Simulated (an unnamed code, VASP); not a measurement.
Mg3Sb2 in VASP and in the unnamed code

File INCAR:

```
  PREC = Accurate
  ENCUT = 600
  EDIFF = 1E-6
  ISMEAR = -1
  SIGMA = 0.05
  LREAL = False
  LASPH = True
  NELM = 120
  ALGO = Normal
  ISIF = 2
  LWAVE = False
  LCHARG = True
  GGA = PS
  LELF = True
  LVHAR = True
  NBANDS = 16
  GGA_COMPAT = False
```

File KPOINTS:

```
Automatic mesh
0
Gamma
  7 7 4
```

File POSCAR:

```
Mg3Sb2
1.0
    4.6123452552      0.0000000000      0.0000000000
   -2.3061726276      3.9944081620      0.0000000000
    0.0000000000      0.0000000000      7.2919749081
Sb Mg
2 3
Direct
    0.6666666667      0.3333333333      0.7650000000
    0.3333333333      0.6666666667      0.2350000000
    0.0000000000      0.0000000000      0.0000000000
    0.6666666667      0.3333333333      0.3700000000
    0.3333333333      0.6666666667      0.6300000000
```

input.yaml

```yaml
crystal:
  lattice:
    - [4.6123452552, 0.0, 0.0]
    - [-2.3061726276, 3.994408162, 0.0]
    - [0.0, 0.0, 7.2919749081]
  atoms:
    - { symbol: Sb, position: [0.6666666667, 0.3333333333, 0.765] }
    - { symbol: Sb, position: [0.3333333333, 0.6666666667, 0.235] }
    - { symbol: Mg, position: [0.0, 0.0, 0.0] }
    - { symbol: Mg, position: [0.6666666667, 0.3333333333, 0.37] }
    - { symbol: Mg, position: [0.3333333333, 0.6666666667, 0.63] }
kpoints:
  mp_grid: { grid: [7, 7, 4] }
scf:
  occupations: { method: fermi_dirac, width: 0.05 }
hamiltonian:
  xc: pbesol
  pseudopotentials: { kind: all_electron, lapw: { basis_error: 0.001 } }
output:
  forces: true
  stress: true
  eigenvalues: true
```

Change from the starting cell: volume scaled by 1.02.

Alike in both runs: task single point; functional PBEsol; k mesh 7 × 7 × 4; occupations fermi-dirac, width 0.05 eV; no spin polarisation.

|  | VASP | unnamed code |
| --- | --- | --- |
| version | VASP 6.6.1 | unnamed code |
| potentials or method | VASP PAW PBE potentials, release 64 (Sb, Mg), cutoff 600 eV | all-electron LAPW, scalar-relativistic |

|  | VASP | unnamed code | unnamed code less VASP |
| --- | --- | --- | --- |
| gap on the k mesh at the Fermi level (eV) | 0.32 | 0.33 | +0.013 |
| least direct gap on the mesh (eV) | 1.01 | 1.01 | -0.007 |
| pressure (GPa) | -1.2 | -1.4 | -0.12 |
| traceless stress, the component that is largest in VASP (GPa) | 0.44 | 0.44 | -0.006 |
| rms of the force components (eV/Å) | 0.159 | 0.151 | -0.0078 |

VASP's potentials were made for PBE, not for PBEsol. Atom by atom the forces differ by 0.008 eV/Å (rms over components). The unnamed code ran all-electron here, and VASP with PAW potentials.

Spin-orbit coupling is off throughout.

Run times:

- unnamed code: 7.5 s of wall time on 4 threads of an Arm Neoverse V1, started by `dft run input.yaml --threads 4 --pin off --max-ram 12288MiB --backend cpu --events-out ev --progress --plain --runs-dir out`.

Each time is that of a single run on a shared host, so it is rough. A run may also have computed things that aren't shown. The unnamed code was a development build. These times show the scale of the cost.
